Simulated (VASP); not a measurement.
# AlGa3N4 (Cmc2_1) in VASP: single point with PBEsol

Aim: the single point of AlGa3N4 with PBEsol.

All numbers are computed with VASP 6.6.1; they aren't measurements. Logs are shortened: lines on timing, memory, paths and dates and some standing lists are left out, and cuts for length are marked.

### 1 The cell of the first run

The structure is orthorhombic, space group Cmc2_1 (No. 36). The conventional cell has a = 6.329 Å, b = 10.958 Å, c = 5.142 Å, α = 90.00°, β = 90.00°, γ = 90.00°. Al (site symmetry m) has 4 N at 1.89 to 1.90 Å within 2.5 Å. Ga (site symmetry 1) has 4 N at 1.94 to 1.96 Å within 2.6 Å. Within 2.6 Å of Ga (site symmetry m) lie 4 N at 1.94 to 1.95 Å. Within 2.5 Å of N (site symmetry m) lie 2 Al at 1.90 Å and 2 Ga at 1.95 Å. N (site symmetry 1) has 1 Al at 1.89 Å and 3 Ga at 1.95 to 1.96 Å within 2.5 Å. Within 2.6 Å of N (site symmetry m) lie 4 Ga at 1.94 to 1.95 Å.

### 2 Single point, PBEsol

The input, INCAR:

```
SYSTEM = AlGa3N4
ALGO = Normal
EDIFF = 1E-6
ENCUT = 520
GGA = PS
ISIF = 2
ISMEAR = 0
LASPH = .True.
LCHARG = .True.
LELF = .True.
LREAL = Auto
LVHAR = .True.
LWAVE = .False.
NBANDS = 76
NELM = 100
PREC = Accurate
SIGMA = 0.02
```

The input, KPOINTS:

```
k-points
0
Gamma
  6 6 6
  0 0 0
```

The input, POSCAR:

```
AlGa3N4
1.0
    0.0000000000      0.0000000000     -5.1415351953
    3.1644403721      5.4809715020      0.0000000000
    3.1627084113     -5.4799715540      0.0000000000
Al Ga N
2 6 8
Direct
    0.0016258852      0.1674182750      0.3348365500
    0.5016258852      0.3325817250      0.6651634500
    0.0010222412      0.1679938397      0.8326779211
    0.0012731173      0.6662943786      0.3325887572
    0.0010222412      0.6646840814      0.8326779211
    0.5010222412      0.3320061603      0.1673220789
    0.5012731173      0.8337056214      0.6674112428
    0.5010222412      0.8353159186      0.1673220789
    0.6312645482      0.1702394130      0.3404788260
    0.6205755099      0.1705984505      0.8303454357
    0.6226409467      0.6664392187      0.3328784374
    0.6205755099      0.6597469852      0.8303454357
    0.1312645482      0.3297605870      0.6595211740
    0.1205755099      0.3294015495      0.1696545643
    0.1226409467      0.8335607813      0.6671215626
    0.1205755099      0.8402530148      0.1696545643
```

Potentials or basis: VASP PAW PBE potentials, release 64 (Al, Ga_d, N).

The run is started by

```console
> cat potpaw_PBE.64/Al/POTCAR potpaw_PBE.64/Ga_d/POTCAR potpaw_PBE.64/N/POTCAR > POTCAR
> mpirun -np 1 vasp_std > vasp.out
```

OUTCAR:

```text
SYSTEM = AlGa3N4
   EDIFF = 1E-6
   ENCUT = 520
   GGA = PS
   ISIF = 2
   ISMEAR = 0
   LASPH = .True.
   LREAL = Auto
   NELM = 100
   PREC = Accurate

 ion  position               nearest neighbor table
   1  0.002  0.167  0.335-  16 1.89  14 1.89  13 1.90   9 1.90   2 3.14   2 3.14
   2  0.502  0.333  0.665-  12 1.89  10 1.89   9 1.90  13 1.90   1 3.14   1 3.14
   3  0.001  0.168  0.833-  15 1.94  14 1.95  13 1.95  10 1.96
   4  0.001  0.666  0.333-  15 1.94  14 1.95  16 1.95  11 1.95
   5  0.001  0.665  0.833-  15 1.94  16 1.95  13 1.95  12 1.96
   6  0.501  0.332  0.167-  11 1.94  10 1.95   9 1.95  14 1.96
   7  0.501  0.834  0.667-  11 1.94  10 1.95  12 1.95  15 1.95
   8  0.501  0.835  0.167-  11 1.94  12 1.95   9 1.95  16 1.96
   9  0.631  0.170  0.340-   2 1.90   1 1.90   8 1.95   6 1.95
  10  0.621  0.171  0.830-   2 1.89   7 1.95   6 1.95   3 1.96
  11  0.623  0.666  0.333-   7 1.94   6 1.94   8 1.94   4 1.95
  12  0.621  0.660  0.830-   2 1.89   7 1.95   8 1.95   5 1.96
  13  0.131  0.330  0.660-   1 1.90   2 1.90   5 1.95   3 1.95
  14  0.121  0.329  0.170-   1 1.89   4 1.95   3 1.95   6 1.96
  15  0.123  0.834  0.667-   4 1.94   3 1.94   5 1.94   7 1.95
  16  0.121  0.840  0.170-   1 1.89   4 1.95   5 1.95   8 1.96

  LATTYP: Found a base centered orthorhombic cell.
 ALAT       =     6.3288807442
 B/A-ratio  =     1.7314188171
 C/A-ratio  =     0.8123924914

  Lattice vectors:

 A1 = (  -3.1627084113,   5.4799715540,   0.0000000000)
 A2 = (   6.3271487834,   0.0009999480,   0.0000000000)
 A3 = (   0.0000000000,   0.0000000000,  -5.1415351953)

Analysis of symmetry for initial positions (statically):
=====================================================================
 Subroutine PRICEL returns:
 Original cell was already a primitive cell.

 Routine SETGRP: Setting up the symmetry group for a
 base centered orthorhombic supercell.

 Subroutine GETGRP returns: Found  4 space group operations
 (whereof  2 operations were pure point group operations)
 out of a pool of  8 trial point group operations.

The static configuration has the point symmetry C_1h.
 The point group associated with its full space group is C_2v.

Analysis of symmetry for dynamics (positions and initial velocities):
=====================================================================
 Subroutine PRICEL returns:
 Original cell was already a primitive cell.

 Routine SETGRP: Setting up the symmetry group for a
 base centered orthorhombic supercell.

 Subroutine GETGRP returns: Found  4 space group operations
 (whereof  2 operations were pure point group operations)
 out of a pool of  8 trial point group operations.

The dynamic configuration has the point symmetry C_1h.
 The point group associated with its full space group is C_2v.

 Subroutine INISYM returns: Found  4 space group operations
 (whereof  2 operations are pure point group operations),
[... 138 lines left out ...]
   EFERMI =   0.00;   METHOD = LEGACY
   ISMEAR =     0;   SIGMA  =   0.02  broadening in eV -4-tet -1-fermi 0-gaus
   EFERMI_NEDOS =   21; number of points for ismear=-14 and -15
   IALGO  =     38    algorithm
   IMIX   =      4    mixing-type and parameters
     AMIX     =   0.40;   BMIX     =  1.00
     AMIX_MAG =   1.60;   BMIX_MAG =  1.00
  volume/ion in A,a.u.               =      11.14        75.20
  Fermi-wavevector in a.u.,A,eV,Ry     =   1.450471  2.740993 28.624847  2.103867
  Thomas-Fermi vector in A             =   2.568079
   LORBIT       =      0    0 simple, 1 ext, 2 COOP (PROOUT), +10 PAW based schemes
   GGA     = PS    functional components
   LHFCALC =     F    Hartree Fock is set to
   AEXX    =    0.0000 exact exchange contribution
   IVDW    =     0    specifies the selected vdW correction
   LEPSILON=     F    determine dielectric tensor
   LRPA    =     F    only Hartree local field effects (RPA)
 non-spin polarized calculation
 Gauss-broadening in eV      SIGMA  =   0.02
  energy-cutoff  :      520.00
  volume of cell :      178.29
 maximum number of plane-waves:      4825
 NGX is ok and might be reduce to    40
   NGX = 19   NGY = 23   NGZ = 23

 number of electron     124.0000048 magnetization

 Free energy of the ion-electron system (eV)
  ---------------------------------------------------
  ext. energy  EPLUGINS =         0.00000000
  ---------------------------------------------------
  free energy    TOTEN  =      -110.06744724 eV

  energy without entropy =     -110.06744724  energy(sigma->0) =     -110.06744724

 E-fermi :   5.4973     XC(G=0): -11.7364

 val. band max:        5.4037172720   @ k =   0.0000   0.0000   0.0000
 cond. band min:       7.8185011038   @ k =   0.0000   0.0000   0.0000
 fundamental gap:      2.4147838318
 Fermi energy:         5.4972599630

 k-point     1 :       0.0000    0.0000    0.0000
  band No.  band energies     occupation
      1     -10.3920      2.00000
      2      -9.4501      2.00000
      3      -9.4368      2.00000
      4      -9.3360      2.00000
      5      -9.2415      2.00000
      6      -9.0851      2.00000
[... 1837 lines left out ...]
     73      13.3766      0.00000
     74      13.3799      0.00000

 [... further k-points ...]

 [bands above 74 left out]

------------------------ aborting loop because EDIFF is reached ----------------------------------------

  FORCE on cell =-STRESS in cart. coord.  units (eV):
  Direction    XX          YY          ZZ          XY          YZ          ZX
  --------------------------------------------------------------------------------------
  -------------------------------------------------------------------------------------
  Total       -0.1646574     -0.1598840     -0.1525882      0.0041339      0.0000000      0.0000000
  in kB       -1.4796980     -1.4368016     -1.3712374      0.0371494      0.0000000      0.0000000
  external PRESSURE =      -1.4292457 kB  Pullay stress =       0.0000000 kB

 VOLUME and BASIS-vectors are now :
 -----------------------------------------------------------------------------
  energy-cutoff  :      520.00
  volume of cell :      178.29
      direct lattice vectors                 reciprocal lattice vectors
     0.000000000  0.000000000 -5.141535195     0.000000000  0.000000000 -0.194494438
     3.164440372  5.480971502  0.000000000     0.158034658  0.091208054  0.000000000
     3.162708411 -5.479971554  0.000000000     0.158063496 -0.091258002  0.000000000

 POSITION                                       TOTAL-FORCE (eV/Angst)
 -----------------------------------------------------------------------------------
      1.58878     -0.91728     -0.00836        -0.002002      0.001156      0.000005
      3.15615     -1.82221     -2.57913         0.002002     -0.001156      0.000005
      3.16512     -3.64228     -0.00526        -0.003728     -0.004543      0.003648
      3.16033      1.82936     -0.00655         0.004218     -0.002435      0.008579
      4.73687     -0.91994     -0.00526         0.002070      0.005500      0.003648
      1.57980      0.90280     -2.57602         0.003728      0.004543      0.003648
[... 8 lines left out ...]
      4.74766      0.91292     -0.63056        -0.000431      0.000249     -0.004723
      3.19550      3.67570     -0.61994        -0.007977     -0.004603     -0.005923
 -----------------------------------------------------------------------------------
    total drift:                                0.000027     -0.000042      0.013131

  FREE ENERGIE OF THE ION-ELECTRON SYSTEM (eV)
  ---------------------------------------------------
  free  energy   TOTEN  =      -110.0674472370 eV

  energy  without entropy=     -110.0674472370  energy(sigma->0) =     -110.06744724
```

stdout:

```text
POSCAR found type information on POSCAR AlGaN
 POSCAR found :  3 types and      16 ions
 scaLAPACK will be used
 -----------------------------------------------------------------------------
|                                                                             |
|                                                                             |
|     You enforced a specific xc type in the INCAR file but a different       |
|     I HOPE YOU KNOW WHAT YOU ARE DOING!                                     |
|                                                                             |
 -----------------------------------------------------------------------------

 LDA part: xc-table for (Slater+PW92), standard interpolation
 POSCAR, INCAR and KPOINTS ok, starting setup
 FFT: planning ... GRIDC
 FFT: planning ... GRID_SOFT
 FFT: planning ... GRID
 WAVECAR not read
 entering main loop
```

Run time: 29 min. Hardware: 1 thread of Intel Xeon Platinum 8488C (Sapphire Rapids), shared host; peak memory 0.56 GiB.

Results:

```yaml
Free_energy: -110.0674 eV
Pressure: -0.1 GPa
Largest_force: 0.011 eV/Å
Band_gap_on_the_k_mesh: 2.41 eV
```

Forces in eV/Å, atoms in the order of the input:
```
Al  -0.002  0.001  0.000
Al   0.002 -0.001  0.000
Ga  -0.004 -0.005  0.004
Ga   0.004 -0.002  0.009
Ga   0.002  0.005  0.004
Ga   0.004  0.005  0.004
Ga  -0.004  0.002  0.009
Ga  -0.002 -0.005  0.004
N   -0.007  0.004  0.001
N    0.000 -0.009 -0.006
N    0.000  0.000 -0.005
N    0.008  0.005 -0.006
N    0.007 -0.004  0.001
N    0.000  0.009 -0.006
N    0.000  0.000 -0.005
N   -0.008 -0.005 -0.006
```

Levels at points of the mesh, in eV from the valence-band top:
```
           k point  band 58  band 59  band 60  band 61  band 62  band 63  band 64  band 65  band 66  band 67
(0.00, 0.00, 0.00)    -0.86    -0.82    -0.05    -0.03     0.00     2.41     4.63     4.92     5.04     5.21
(0.50, 0.00, 0.00)    -1.66    -0.51    -0.51    -0.50    -0.50     4.42     4.42     4.45     4.45     4.54
(0.00, 0.50, 0.00)    -1.78    -0.74    -0.60    -0.56    -0.32     4.59     4.73     5.60     5.64     6.19
(0.50, 0.50, 0.00)    -1.41    -1.31    -1.31    -1.10    -1.10     5.38     5.38     5.51     5.51     5.96
(0.00, 0.00, 0.50)    -1.78    -0.70    -0.61    -0.52    -0.39     4.64     4.67     5.62     5.65     6.14
(0.50, 0.00, 0.50)    -1.45    -1.31    -1.31    -1.09    -1.09     5.39     5.39     5.54     5.54     5.87
```

Caveat: the PAW data sets were made with another functional, which shifts forces and pressure a little.
